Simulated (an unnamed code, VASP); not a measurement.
MgO2: VASP beside the unnamed code

Contents of INCAR:

```
PREC = Accurate
ENCUT = 840
EDIFF = 1E-6
ISMEAR = 0
SIGMA = 0.05
LREAL = False
LASPH = True
NELM = 120
ALGO = Normal
ISIF = 2
LWAVE = False
LCHARG = True
GGA = PS
LELF = True
LVHAR = True
NBANDS = 18
GGA_COMPAT = False
```

Contents of KPOINTS:

```
regular mesh
0
Gamma
  12 12 12
```

File POSCAR:

```
MgO2
1.0
    1.6047610160      0.9265092046      3.4415691918
   -1.6047610160      0.9265092046      3.4415691918
    0.0000000000     -1.8530184092      3.4415691918
Mg O
1 2
Direct
    0.0000000000      0.0000000000      0.0000000000
    0.4287860000      0.4287860000      0.4287860000
    0.5712140000      0.5712140000      0.5712140000
```

Input for the unnamed code:

```yaml
crystal:
  lattice:
    - [1.604761016, 0.9265092046, 3.4415691918]
    - [-1.604761016, 0.9265092046, 3.4415691918]
    - [0.0, -1.8530184092, 3.4415691918]
  atoms:
    - { symbol: Mg, position: [0.0, 0.0, 0.0] }
    - { symbol: O, position: [0.428786, 0.428786, 0.428786] }
    - { symbol: O, position: [0.571214, 0.571214, 0.571214] }
basis:
  ecutwfc: 420
kpoints:
  mp_grid: { grid: [12, 12, 12] }
hamiltonian:
  xc: pbesol
scf:
  occupations: { method: gaussian, width: 0.05 }
output:
  forces: true
  stress: true
  eigenvalues: true
```

Change from the starting cell: strain +0.000 along x and y, -0.015 along z, atoms carried along.

Alike in both runs: task single point; functional PBEsol; k mesh 12 × 12 × 12; occupations gaussian, width 0.05 eV; no spin polarisation.

|  | VASP | unnamed code |
| --- | --- | --- |
| version | VASP 6.6.1 | unnamed code |
| potentials or method | VASP PAW PBE potentials, release 64 (Mg_sv, O) | scalar-relativistic, plane waves, PAW |
| plane-wave cutoff (eV) | 840 | 420 |
| valence electrons in the cell | 22 | 22 |

VASP gave:

| Quantity | Value |
| --- | --- |
| gap on the k mesh at the Fermi level (eV) | 2.52 |
| least direct gap on the mesh (eV) | 2.52 |
| pressure (GPa) | -1.7 |
| traceless stress, the component that is largest in VASP (GPa) | 3.53 |
| rms of the force components (eV/Å) | 0.117 |

Estimate the unnamed code's values.

gap on the k mesh at the Fermi level (eV): 2.55; least direct gap on the mesh (eV): 2.55; pressure (GPa): -2.1; traceless stress, the component that is largest in VASP (GPa): 2.72; rms of the force components (eV/Å): 0.052.

VASP's potentials were made for PBE, not for PBEsol. Atom by atom the forces differ by 0.065 eV/Å (rms over components). The functional is the same, so the differences come from potentials, cutoffs and numerics.

Time and hardware:

- unnamed code: 3.5 s of wall time on 1 thread of an Arm Neoverse V2, started by `dft run input.yaml --threads 1 --pin off --max-ram 2560MiB --backend cpu --events-out ev --progress --plain --runs-dir out`.

Each time is that of a single run on a shared host, so it is rough. A run may also have computed things that aren't shown. The unnamed code was a development build. These times show the scale of the cost.
